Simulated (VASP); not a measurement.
# CdF2 (I4/mmm) in VASP: single point with r2SCAN

Aim: the single point of CdF2 with r2SCAN.

Everything below comes from runs of VASP 6.6.1. Logs are shortened: lines on timing, memory, paths and dates and some standing lists are left out, and cuts for length are marked.

## Step 1: The cell of the first run

The structure is tetragonal, space group I4/mmm (No. 139). The conventional cell has a = 3.958 Å, b = 3.958 Å, c = 5.388 Å, α = 90.00°, β = 90.00°, γ = 90.00°. Cd (site symmetry 4/mmm) has 8 F at 2.39 Å within 3.2 Å. Within 3.2 Å of F (site symmetry -4m2) lie 4 Cd at 2.39 Å and 6 F at 2.69 to 2.80 Å.

## Step 2: Single point, r2SCAN (biaxial xy strain +3.9%)

Input file POSCAR:

```
CdF2
1.0
    0.0000000000      2.7989811930      2.6941776812
    2.7989811930      0.0000000000      2.6941776812
    2.7989811930      2.7989811930      0.0000000000
Cd F
1 2
Direct
    0.0000000000      0.0000000000      0.0000000000
    0.2500000000      0.2500000000      0.2500000000
    0.7500000000      0.7500000000      0.7500000000
```

Input file INCAR.step1:

```
PREC = Accurate
ENCUT = 770
ISMEAR = 0
SIGMA = 0.01
LREAL = False
LASPH = True
NELM = 120
NBANDS = 24
GGA = PE
ALGO = Normal
EDIFF = 1E-5
LWAVE = True
LCHARG = False
GGA_COMPAT = False
```

Input file INCAR.step2:

```
PREC = Accurate
ENCUT = 770
EDIFF = 1E-6
ISMEAR = 0
SIGMA = 0.01
LREAL = False
LASPH = True
NELM = 120
ALGO = Normal
ISIF = 2
LWAVE = False
LCHARG = False
METAGGA = R2SCAN
LMIXTAU = True
NBANDS = 24
ISTART = 1
GGA_COMPAT = False
```

Input file KPOINTS:

```
Automatic mesh
0
Gamma
  8 8 8
```

Potentials or basis: VASP PAW PBE potentials, release 64 (Cd_sv_GW, F).

Started as:

```sh
$ cat potpaw_PBE.64/Cd_sv_GW/POTCAR potpaw_PBE.64/F/POTCAR > POTCAR
$ cp INCAR.step1 INCAR
$ mpirun -np 1 vasp_std > vasp.out
$ cp INCAR.step2 INCAR
$ mpirun -np 1 vasp_std > vasp.out
```

OUTCAR:

```text
PREC = Accurate
   ENCUT = 770
   EDIFF = 1E-6
   ISMEAR = 0
   LREAL = False
   LASPH = True
   NELM = 120
   ISIF = 2
   METAGGA = R2SCAN
   ISTART = 1

 ion  position               nearest neighbor table
   1  0.000  0.000  0.000-
   2  0.250  0.250  0.250-
   3  0.750  0.750  0.750-

  LATTYP: Found a body centered tetragonal cell.
 ALAT       =     3.9583571640
 C/A-ratio  =     1.3612605278

  Lattice vectors:

 A1 = (   0.0000000000,  -2.7989811930,  -2.6941776812)
 A2 = (   0.0000000000,   2.7989811930,  -2.6941776812)
 A3 = (   2.7989811930,   0.0000000000,   2.6941776812)

Analysis of symmetry for initial positions (statically):
=====================================================================
 Subroutine PRICEL returns:
 Original cell was already a primitive cell.

 Routine SETGRP: Setting up the symmetry group for a
 body centered tetragonal supercell.

 Subroutine GETGRP returns: Found 16 space group operations
 (whereof 16 operations were pure point group operations)
 out of a pool of 16 trial point group operations.

The static configuration has the point symmetry D_4h.

Analysis of symmetry for dynamics (positions and initial velocities):
=====================================================================
 Subroutine PRICEL returns:
 Original cell was already a primitive cell.

 Routine SETGRP: Setting up the symmetry group for a
 body centered tetragonal supercell.

 Subroutine GETGRP returns: Found 16 space group operations
 (whereof 16 operations were pure point group operations)
 out of a pool of 16 trial point group operations.

The dynamic configuration has the point symmetry D_4h.

 Subroutine INISYM returns: Found 16 space group operations
 (whereof 16 operations are pure point group operations),
 and found     1 'primitive' translations

----------------------------------------------------------------------------------------

                                     Primitive cell

  volume of cell :      42.2140

  direct lattice vectors                    reciprocal lattice vectors
     0.000000000  2.798981193  2.694177681    -0.178636427  0.178636427  0.185585384
     2.798981193  0.000000000  2.694177681     0.178636427 -0.178636427  0.185585384
     2.798981193  2.798981193  0.000000000     0.178636427  0.178636427 -0.185585384

  length of vectors
     3.884956769  3.884956769  3.958357164     0.313470702  0.313470702  0.313470702

  position of ions in fractional coordinates (direct lattice)
     0.000000000  0.000000000  0.000000000
     0.250000000  0.250000000  0.250000000
     0.750000000  0.750000000  0.750000000

  ion indices of the primitive-cell ions
   primitive index   ion index
                 1           1
                 2           2
                 3           3

----------------------------------------------------------------------------------------

 KPOINTS: Automatic mesh

Automatic generation of k-mesh.
 Grid dimensions read from file:
 generate k-points for:    8    8    8

 Generating k-lattice:

  Cartesian coordinates                     Fractional coordinates (reciprocal lattice)
    -0.022329553  0.022329553  0.023198173     0.125000000 -0.000000000  0.000000000
     0.022329553 -0.022329553  0.023198173    -0.000000000  0.125000000  0.000000000
     0.022329553  0.022329553 -0.023198173     0.000000000  0.000000000  0.125000000

  Length of vectors
     0.039183838  0.039183838  0.039183838

  Shift w.r.t. Gamma in fractional coordinates (k-lattice)
     0.000000000  0.000000000  0.000000000

 Subroutine IBZKPT returns following result:
 ===========================================

 Found     59 irreducible k-points:

 Following reciprocal coordinates:
            Coordinates               Weight
  0.000000  0.000000  0.000000      1.000000
  0.125000  0.000000  0.000000      8.000000
  0.250000  0.000000  0.000000      8.000000
  0.375000  0.000000  0.000000      8.000000
  0.500000  0.000000  0.000000      4.000000
  0.125000  0.125000  0.000000      2.000000
[... 16 lines left out ...]
  0.250000  0.000000  0.125000     16.000000
  0.375000  0.000000  0.125000     16.000000
 [... further k-points ...]
   k-points           NKPTS =     59   k-points in BZ     NKDIM =     59   number of bands    NBANDS=     24
   number of dos      NEDOS =    301   number of ions     NIONS =      3
   total plane-waves  NPLWV =  46656
   dimension x,y,z NGX =    36 NGY =   36 NGZ =   36
   dimension x,y,z NGXF=    72 NGYF=   72 NGZF=   72
   ions per type =               1   2
   NGX,Y,Z   is equivalent  to a cutoff of  15.41, 15.41, 15.12 a.u.
   NGXF,Y,Z  is equivalent  to a cutoff of  30.81, 30.81, 30.24 a.u.
 SYSTEM =  unknown system
   PREC   = accura    normal or accurate (medium, high low for compatibility)
   ISTART =      1    job   : 0-new  1-cont  2-samecut
   ICHARG =      0    charge: 1-file 2-atom 10-const
   ISPIN  =      1    spin polarized calculation?
   LNONCOLLINEAR =      F non collinear calculations
   LSORBIT =      F    spin-orbit coupling
   LASPH  =      T    aspherical Exc in radial PAW
   ENCUT  =  770.0 eV  56.59 Ry    7.52 a.u.   8.79  8.79  8.96*2*pi/ulx,y,z
   NELM   =    120;   NELMIN=  2; NELMDL=  0     # of ELM steps
   EDIFF  = 0.1E-05   stopping-criterion for ELM
   LREAL  =      F    real-space projection
   EDIFFG = 0.1E-04   stopping-criterion for IOM
   NSW    =      0    number of steps for IOM
   IBRION =     -1    ionic relax: 0-MD 1-quasi-New 2-CG
   NFREE  =      0    steps in history (QN), initial steepest desc. (CG)
   ISIF   =      2    stress and relaxation
   ISYM   =      2    0-nonsym 1-usesym 2-fastsym
   POTIM  = 0.5000    time-step for ionic-motion
   TEBEG  =    0.0;   TEEND  =   0.0 temperature during run
   PSTRESS=    0.0 pullay stress
   NELECT =      34.0000    total number of electrons
   NUPDOWN=      -1.0000    fix difference up-down
   EMIN   =  10.00;   EMAX   =-10.00  energy-range for DOS
   EFERMI =   0.00;   METHOD = LEGACY
   ISMEAR =     0;   SIGMA  =   0.01  broadening in eV -4-tet -1-fermi 0-gaus
   EFERMI_NEDOS =   21; number of points for ismear=-14 and -15
   IALGO  =     38    algorithm
   IMIX   =      4    mixing-type and parameters
     AMIX     =   0.40;   BMIX     =  1.00
     AMIX_MAG =   1.60;   BMIX_MAG =  1.00
  volume/ion in A,a.u.               =      14.07        94.96
  Fermi-wavevector in a.u.,A,eV,Ry     =   1.523172  2.878379 31.566255  2.320054
  Thomas-Fermi vector in A             =   2.631652
   LORBIT       =      0    0 simple, 1 ext, 2 COOP (PROOUT), +10 PAW based schemes
   METAGGA = R2SCAN    functional components
   LHFCALC =     F    Hartree Fock is set to
   AEXX    =    0.0000 exact exchange contribution
   IVDW    =     0    specifies the selected vdW correction
   LEPSILON=     F    determine dielectric tensor
   LRPA    =     F    only Hartree local field effects (RPA)
 non-spin polarized calculation
 Gauss-broadening in eV      SIGMA  =   0.01
  energy-cutoff  :      770.00
  volume of cell :       42.21
 maximum number of plane-waves:      2072
   NGX = 17   NGY = 17   NGZ = 17

 number of electron      34.0000015 magnetization

 Free energy of the ion-electron system (eV)
  ---------------------------------------------------
  ext. energy  EPLUGINS =         0.00000000
  ---------------------------------------------------
  free energy    TOTEN  =       -33.75697997 eV

  energy without entropy =      -33.75697997  energy(sigma->0) =      -33.75697997

 E-fermi :  -0.3365     XC(G=0): -10.7577

 val. band max:       -0.5557748979   @ k =  -0.2500   0.5000   0.2500
 cond. band min:       2.8955749388   @ k =   0.0000   0.0000   0.0000
 fundamental gap:      3.4513498366
 Fermi energy:        -0.3364694275

 k-point     1 :       0.0000    0.0000    0.0000
  band No.  band energies     occupation
      1    -101.7777      2.00000
      2     -61.9790      2.00000
      3     -61.9640      2.00000
      4     -61.9640      2.00000
      5     -22.1264      2.00000
      6     -21.2491      2.00000
[... 16 lines left out ...]
     23      19.2594      0.00000
     24      20.1722      0.00000

 k-point     2 :       0.1250    0.0000    0.0000
  band No.  band energies     occupation
      1    -101.7776      2.00000
      2     -61.9791      2.00000
      3     -61.9642      2.00000
      4     -61.9641      2.00000
      5     -22.0872      2.00000
      6     -21.2834      2.00000
[... 16 lines left out ...]
     23      18.8407      0.00000
     24      19.6683      0.00000

 k-point     3 :       0.2500    0.0000    0.0000
  band No.  band energies     occupation
      1    -101.7776      2.00000
      2     -61.9793      2.00000
      3     -61.9645      2.00000
      4     -61.9642      2.00000
      5     -21.9805      2.00000
      6     -21.3772      2.00000
[... 16 lines left out ...]
     23      18.7331      0.00000
     24      18.9063      0.00000

 k-point     4 :       0.3750    0.0000    0.0000
  band No.  band energies     occupation
      1    -101.7776      2.00000
      2     -61.9796      2.00000
      3     -61.9649      2.00000
      4     -61.9643      2.00000
      5     -21.8327      2.00000
      6     -21.5105      2.00000
[... 16 lines left out ...]
     23      18.2276      0.00000
     24      18.4402      0.00000

 k-point     5 :       0.5000    0.0000    0.0000
  band No.  band energies     occupation
      1    -101.7776      2.00000
      2     -61.9797      2.00000
      3     -61.9650      2.00000
      4     -61.9643      2.00000
      5     -21.6933      2.00000
      6     -21.6435      2.00000
[... 451 lines left out ...]
 k-point    22 :       0.1250    0.0000    0.1250
  band No.  band energies     occupation
      1    -101.7776      2.00000
      2     -61.9791      2.00000
      3     -61.9643      2.00000
      4     -61.9641      2.00000
      5     -22.0789      2.00000
      6     -21.2892      2.00000
[... 16 lines left out ...]
     23      18.8162      0.00000
     24      20.1219      0.00000

 k-point    23 :       0.2500    0.0000    0.1250
  band No.  band energies     occupation
      1    -101.7776      2.00000
      2     -61.9792      2.00000
      3     -61.9645      2.00000
      4     -61.9642      2.00000
      5     -22.0013      2.00000
      6     -21.3553      2.00000
[... 16 lines left out ...]
     23      19.6560      0.00000
     24      20.0545      0.00000

 k-point    24 :       0.3750    0.0000    0.1250
  band No.  band energies     occupation
      1    -101.7776      2.00000
      2     -61.9795      2.00000
      3     -61.9649      2.00000
      4     -61.9643      2.00000
      5     -21.8755      2.00000
      6     -21.4658      2.00000
[... 16 lines left out ...]
     23      19.0297      0.00000
     24      20.2060      0.00000

 [... further k-points ...]

------------------------ aborting loop because EDIFF is reached ----------------------------------------

  FORCE on cell =-STRESS in cart. coord.  units (eV):
  Direction    XX          YY          ZZ          XY          YZ          ZX
  --------------------------------------------------------------------------------------
  -------------------------------------------------------------------------------------
  Total       -2.3677706     -2.3677706     -1.2512961      0.0000000      0.0000000      0.0000000
  in kB      -89.8657108    -89.8657108    -47.4913467      0.0000000      0.0000000      0.0000000
  external PRESSURE =     -75.7409227 kB  Pullay stress =       0.0000000 kB

 VOLUME and BASIS-vectors are now :
 -----------------------------------------------------------------------------
  energy-cutoff  :      770.00
  volume of cell :       42.21
      direct lattice vectors                 reciprocal lattice vectors
     0.000000000  2.798981193  2.694177681    -0.178636427  0.178636427  0.185585384
     2.798981193  0.000000000  2.694177681     0.178636427 -0.178636427  0.185585384
     2.798981193  2.798981193  0.000000000     0.178636427  0.178636427 -0.185585384

 POSITION                                       TOTAL-FORCE (eV/Angst)
 -----------------------------------------------------------------------------------
      0.00000      0.00000      0.00000         0.000000     -0.000000      0.000000
      1.39949      1.39949      1.34709        -0.000000     -0.000000      0.000000
      4.19847      4.19847      4.04127         0.000000      0.000000     -0.000000
 -----------------------------------------------------------------------------------
    total drift:                               -0.000000      0.000000      0.000000

  FREE ENERGIE OF THE ION-ELECTRON SYSTEM (eV)
  ---------------------------------------------------
  free  energy   TOTEN  =       -33.7569799697 eV

  energy  without entropy=      -33.7569799697  energy(sigma->0) =      -33.75697997
```

Wall time 13 min (1 thread of AMD EPYC 7R43 (Zen 3), shared host); peak memory 0.26 GiB.

What came out:

```
Free energy            : -33.7570 eV
Pressure               : -7.6 GPa
Band gap on the k mesh : 3.45 eV (least direct gap 4.06 eV)
```

Levels at points of the mesh, in eV from the valence-band top:
```csv
k point,band 14,band 15,band 16,band 17,band 18,band 19,band 20,band 21
"(0.00, 0.00, 0.00)",-0.72,-0.64,-0.61,-0.61,3.45,13.10,13.22,13.22
"(0.50, 0.00, 0.00)",-1.65,-1.57,-0.51,-0.48,7.35,9.37,14.73,15.00
"(0.50, 0.50, 0.00)",-2.65,-0.28,-0.15,-0.15,8.14,10.03,11.99,14.42
"(0.50, 0.00, 0.50)",-2.54,-0.48,-0.17,-0.02,8.21,10.10,11.99,14.38
```

Caveat: the cell differs from its parent crystal (biaxial xy strain +3.9%); the cell stands under tension; the PAW data sets were made with another functional, which shifts forces and pressure a little. A k mesh can miss the band edges.
